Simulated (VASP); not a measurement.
# GaSiTe2 (P1) in VASP: a series of runs, part 2 of 2

VASP 6.6.1. The steps go on from the part before.

**4. Single point, r2SCAN**

The input, POSCAR:

```
GaSiTe2
1.0
    0.0025015500     -0.1401555500      6.6534248500
    4.0775406100     -4.1638894200      3.4142910600
    3.9878021800      4.0766515400     -3.4112197500
Ga Te Si
2 4 2
Direct
    0.7282330000      0.4777830000      0.4812900000
    0.2650550000      0.5064920000      0.5175780000
    0.6666620000      0.5034440000      0.8324480000
    0.1587190000      0.1787940000      0.5067560000
    0.2937540000      0.5029670000      0.1336780000
    0.8503930000      0.7979890000      0.5122250000
    0.3085020000      0.9652560000      0.0352690000
    0.7495940000      0.9881610000      0.9577480000
```

The input, INCAR.step1:

```
PREC     = Accurate       # precision mode
ENCUT    = 520            # plane-wave cutoff, eV
ISMEAR   = -1             # smearing method
SIGMA    = 0.1            # smearing width, eV
LREAL    = F              # projectors in reciprocal space
LASPH    = T              # aspherical terms in the spheres
NELM     = 100            # most SCF steps
ISYM     = 0            
NBANDS   = 39             # bands
GGA      = PE             # functional
ALGO     = Normal         # electronic algorithm
EDIFF    = 1E-4           # SCF threshold, eV
LWAVE    = T              # write WAVECAR
LCHARG   = F              # write CHGCAR
```

The input, INCAR.step2:

```
PREC     = Accurate       # precision mode
ENCUT    = 520            # plane-wave cutoff, eV
EDIFF    = 1E-7           # SCF threshold, eV
ISMEAR   = -1             # smearing method
SIGMA    = 0.1            # smearing width, eV
LREAL    = F              # projectors in reciprocal space
LASPH    = T              # aspherical terms in the spheres
NELM     = 100            # most SCF steps
ALGO     = Normal         # electronic algorithm
ISIF     = 2              # what is computed and relaxed
LWAVE    = F              # write WAVECAR
LCHARG   = T              # write CHGCAR
METAGGA  = R2SCAN         # meta-GGA
LMIXTAU  = T            
LELF     = T              # ELF
LVHAR    = T            
ISYM     = 0            
NBANDS   = 39             # bands
ISTART   = 1
```

The input, KPOINTS:

```
Automatic mesh
0
Gamma
  4 3 3
  0 0 0.5
```

Potentials or basis: VASP PAW PBE potentials, release 64 (Ga_d, Te, Si).

Started as:

```
$ cat potpaw_PBE.64/Ga_d/POTCAR potpaw_PBE.64/Te/POTCAR potpaw_PBE.64/Si/POTCAR > POTCAR
$ cp INCAR.step1 INCAR
$ mpirun -np 1 vasp_std > vasp.out
$ cp INCAR.step2 INCAR
$ mpirun -np 1 vasp_std > vasp.out
```

OUTCAR:

```text
PREC = Accurate
   ENCUT = 520
   EDIFF = 1E-7
   ISMEAR = -1
   LREAL = F
   LASPH = T
   NELM = 100
   ISIF = 2
   METAGGA = R2SCAN
   ISYM = 0
   ISTART = 1

 ion  position               nearest neighbor table
   1  0.728  0.478  0.481-   4 2.45   3 2.52   5 2.53   6 2.60
   2  0.265  0.506  0.518-   3 2.37   6 2.41   4 2.62   5 2.65
   3  0.667  0.503  0.832-   2 2.37   1 2.52   7 3.25   8 3.41   5 3.55
   4  0.159  0.179  0.507-   1 2.45   2 2.62   8 3.25   6 3.58
   5  0.294  0.503  0.134-   1 2.53   2 2.65   8 3.25   3 3.55
   6  0.850  0.798  0.512-   2 2.41   1 2.60   8 3.16   7 3.17   4 3.58
   7  0.309  0.965  0.035-   6 3.17   3 3.25
   8  0.750  0.988  0.958-   6 3.16   5 3.25   4 3.25   3 3.41

IMPORTANT INFORMATION: All symmetrisations will be switched off!
NOSYMM: (Re-)initialisation of all symmetry stuff for point group C_1.

----------------------------------------------------------------------------------------

                                     Primitive cell

  volume of cell :     217.2195

  direct lattice vectors                    reciprocal lattice vectors
     0.002501550 -0.140155550  6.653424850     0.001312345  0.126714713  0.152967308
     4.077540610 -4.163889420  3.414291060     0.122666682 -0.122185520 -0.002619979
     3.987802180  4.076651540 -3.411219750     0.125336794  0.124855601  0.002582981

  length of vectors
     6.654901357  6.754383463  6.645154188     0.198638712  0.173156809  0.176931921

  position of ions in fractional coordinates (direct lattice)
     0.728233000  0.477783000  0.481290000
     0.265055000  0.506492000  0.517578000
     0.666662000  0.503444000  0.832448000
     0.158719000  0.178794000  0.506756000
     0.293754000  0.502967000  0.133678000
     0.850393000  0.797989000  0.512225000
     0.308502000  0.965256000  0.035269000
     0.749594000  0.988161000  0.957748000

  ion indices of the primitive-cell ions
   primitive index   ion index
[... 97 lines left out ...]
  Thomas-Fermi vector in A             =   2.189338
   LORBIT       =      0    0 simple, 1 ext, 2 COOP (PROOUT), +10 PAW based schemes
   METAGGA = R2SCAN    functional components
   LHFCALC =     F    Hartree Fock is set to
   AEXX    =    0.0000 exact exchange contribution
   IVDW    =     0    specifies the selected vdW correction
   LEPSILON=     F    determine dielectric tensor
   LRPA    =     F    only Hartree local field effects (RPA)
 non-spin polarized calculation
  energy-cutoff  :      520.00
  volume of cell :      217.22
 maximum number of plane-waves:      5865
 NGX is ok and might be reduce to    50
   NGX = 25   NGY = 25   NGZ = 25

 number of electron      58.0000006 magnetization

 Free energy of the ion-electron system (eV)
  ---------------------------------------------------
  ext. energy  EPLUGINS =         0.00000000
  ---------------------------------------------------
  free energy    TOTEN  =      -138.64123276 eV

  energy without entropy =     -138.52037207  energy(sigma->0) =     -138.58080241

 E-fermi :   6.0071     XC(G=0):  -9.9628

 val. band max:        6.0017985482   @ k =   0.0000  -0.0000   0.5000
 cond. band min:       6.0471911289   @ k =   0.5000  -0.3333   0.1667
 fundamental gap:      0.0453925807
 Fermi energy:         6.0070670275

 k-point     1 :      -0.0000   -0.0000    0.1667
  band No.  band energies     occupation
      1     -10.4897      2.00000
      2     -10.4584      2.00000
      3     -10.3727      2.00000
      4     -10.3230      2.00000
      5     -10.2755      2.00000
      6     -10.2590      2.00000
[... 787 lines left out ...]
     38       9.4740      0.00000
     39       9.8749      0.00000

------------------------ aborting loop because EDIFF is reached ----------------------------------------

  FORCE on cell =-STRESS in cart. coord.  units (eV):
  Direction    XX          YY          ZZ          XY          YZ          ZX
  --------------------------------------------------------------------------------------
  -------------------------------------------------------------------------------------
  Total        6.3087064      6.0567911      6.0850033     -0.3206365      4.2453462     -0.9528210
  in kB       46.5320432     44.6739547     44.8820441     -2.3649655     31.3130174     -7.0278605
  external PRESSURE =      45.3626807 kB  Pullay stress =       0.0000000 kB

 VOLUME and BASIS-vectors are now :
 -----------------------------------------------------------------------------
  energy-cutoff  :      520.00
  volume of cell :      217.22
      direct lattice vectors                 reciprocal lattice vectors
     0.002501550 -0.140155550  6.653424850     0.001312345  0.126714713  0.152967308
     4.077540610 -4.163889420  3.414291060     0.122666682 -0.122185520 -0.002619979
     3.987802180  4.076651540 -3.411219750     0.125336794  0.124855601  0.002582981

 POSITION                                       TOTAL-FORCE (eV/Angst)
 -----------------------------------------------------------------------------------
      3.86929     -0.12945      4.83475         0.393748     -0.696863      0.112603
      4.12990     -0.03614      1.72726        -2.227522     -0.373669     -0.487453
      5.37412      1.20388      3.31483         2.138831      2.030565      0.720477
      2.75028      1.29914     -0.06218        -1.931424      1.831054      1.264776
      2.58468     -1.59051      3.21574        -0.426537     -0.525939     -0.302899
      5.29861     -1.35376      6.63528         2.168973     -2.486426     -1.905567
      4.07729     -3.91868      5.22795         0.117972      0.270658      0.545795
      7.85045     -0.31525      5.09415        -0.234042     -0.049380      0.052268
 -----------------------------------------------------------------------------------
    total drift:                                0.007247     -0.010550      0.006271

  FREE ENERGIE OF THE ION-ELECTRON SYSTEM (eV)
  ---------------------------------------------------
  free  energy   TOTEN  =      -138.6412327578 eV

  energy  without entropy=     -138.5203720687  energy(sigma->0) =     -138.58080241
```

OUTCAR.step1:

```text
PREC = Accurate
   ENCUT = 520
   ISMEAR = -1
   LREAL = F
   LASPH = T
[... 996 lines left out ...]
      2.58468     -1.59051      3.21574        -0.689273     -0.780142     -0.329947
      5.29861     -1.35376      6.63528         2.319338     -2.561003     -1.852343
      4.07729     -3.91868      5.22795         0.100987      0.206314      0.430922
      7.85045     -0.31525      5.09415        -0.177262     -0.044424      0.057225
 -----------------------------------------------------------------------------------
    total drift:                               -0.005026     -0.002278     -0.001675

  FREE ENERGIE OF THE ION-ELECTRON SYSTEM (eV)
  ---------------------------------------------------
  free  energy   TOTEN  =       -25.8678246166 eV

  energy  without entropy=      -25.7378152769  energy(sigma->0) =      -25.80281995
```

OSZICAR.step1:

```text
N       E                     dE             d eps       ncg     rms          rms(c)
DAV:   1     0.428078834750E+03    0.42808E+03   -0.23829E+04  1524   0.160E+03
DAV:   2     0.344500289597E+02   -0.39363E+03   -0.37843E+03  1662   0.421E+02
DAV:   3    -0.227883815564E+02   -0.57238E+02   -0.55182E+02  1727   0.125E+02
DAV:   4    -0.260256358347E+02   -0.32373E+01   -0.31833E+01  1900   0.308E+01
DAV:   5    -0.261365010064E+02   -0.11087E+00   -0.11066E+00  2013   0.543E+00    0.135E+01
DAV:   6    -0.258934342696E+02    0.24307E+00   -0.50266E-01  2062   0.515E+00    0.806E+00
DAV:   7    -0.258702398897E+02    0.23194E-01   -0.28780E-01  1788   0.307E+00    0.126E+00
DAV:   8    -0.258672806428E+02    0.29592E-02   -0.57620E-02  1737   0.181E+00    0.689E-01
DAV:   9    -0.258679354038E+02   -0.65476E-03   -0.51316E-03  1889   0.451E-01    0.194E-01
DAV:  10    -0.258678043055E+02    0.13110E-03   -0.57756E-04  1736   0.259E-01    0.132E-01
DAV:  11    -0.258678246166E+02   -0.20311E-04   -0.10956E-04  1084   0.143E-01
   1 F= -.25867825E+02 E0= -.25802820E+02  d E =-.130009E+00
```

It took 19 min on 1 thread of Intel Xeon Platinum 8259CL at 2.50GHz (Skylake/Cascade Lake), shared host; peak memory 0.43 GiB.

What came out:

| Quantity | Value |
| --- | --- |
| Free energy | -138.6412 eV |
| Pressure | 4.5 GPa |
| Largest force | 3.810 eV/Å |
| Band gap on the k mesh | zero (band 29 reaches 6.72 eV, above the bottom of band 30 at 5.86 eV) |

Forces in eV/Å, atoms in the order of the input:
```
Ga   0.394 -0.697  0.113
Ga  -2.228 -0.374 -0.487
Te   2.139  2.031  0.720
Te  -1.931  1.831  1.265
Te  -0.427 -0.526 -0.303
Te   2.169 -2.486 -1.906
Si   0.118  0.271  0.546
Si  -0.234 -0.049  0.052
```

Levels at points of the mesh, in eV from the Fermi level:
```
           k point  band 26  band 27  band 28  band 29  band 30  band 31  band 32  band 33
(0.00, 0.00, 0.50)    -2.35    -1.83    -1.37    -0.36    -0.01     0.07     0.42     2.25
(0.50, 0.00, 0.50)    -2.34    -2.10    -1.73     0.08     0.50     0.65     0.84     1.57
```

Caveat: the k points lie up to 0.37 Å⁻¹ apart; the PAW data sets were made with another functional, which shifts forces and pressure a little; spin-orbit coupling is left out, which moves the levels of the heavy elements.
